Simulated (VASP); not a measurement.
Wanted: the native input for a VASP 6.6.1 run.

```
Task                   : single point
Functional             : revPBE
Potentials or basis    : VASP PAW PBE potentials, release 64 (Sn_d, S)
Cutoff                 : 500 eV
k mesh                 : 6 × 6 × 3
Occupations            : fermi-dirac, width 0.05 eV
Spin                   : no spin polarisation
Dipole correction      : no
Further INCAR settings : ALGO = Normal; EDIFF = 1e-06; NBANDS = 20
```

The structure of SnS2 lies in POSCAR:

```
SnS2
1.0
    3.6390000000     -0.0303250000      0.0000000000
   -1.8457622167      3.1666285000      0.0000000000
    0.0000000000      0.0000000000      5.8680000000
Sn S
1 2
Direct
    0.0000000000      0.0000000000      0.0000000000
    0.3333333333      0.6666666667      0.2500000000
    0.6666666667      0.3333333333      0.7500000000
```

The input as run:

INCAR

```
ALGO = Normal
EDIFF = 1E-6
ENCUT = 500
GGA = RE
GGA_COMPAT = F
ISIF = 2
ISMEAR = -1
LASPH = T
LCHARG = F
LREAL = F
LWAVE = F
NBANDS = 20
NELM = 120
PREC = Accurate
SIGMA = 0.05
```

KPOINTS

```
k-points
0
Gamma
  6 6 3
```

Potentials or basis: VASP PAW PBE potentials, release 64 (Sn_d, S).

The run is started by

```console
$ cat potpaw_PBE.64/Sn_d/POTCAR potpaw_PBE.64/S/POTCAR > POTCAR
$ mpirun -np 1 vasp_std > vasp.out
```

It gave:

| Property | Result |
| --- | --- |
| Pressure | 5.7 GPa |
| Largest force | 0.246 eV/Å |
| Band gap on the k mesh | 1.45 eV (least direct gap 2.05 eV) |

Caveat: the cell stands under pressure; the PAW data sets were made with another functional, which shifts forces and pressure a little; spin-orbit coupling is left out, which moves the levels of the heavy elements.

It took 58 s on 1 thread of AMD EPYC 7R13 Processor (Zen 3), on a shared host, peak memory 0.19 GiB.
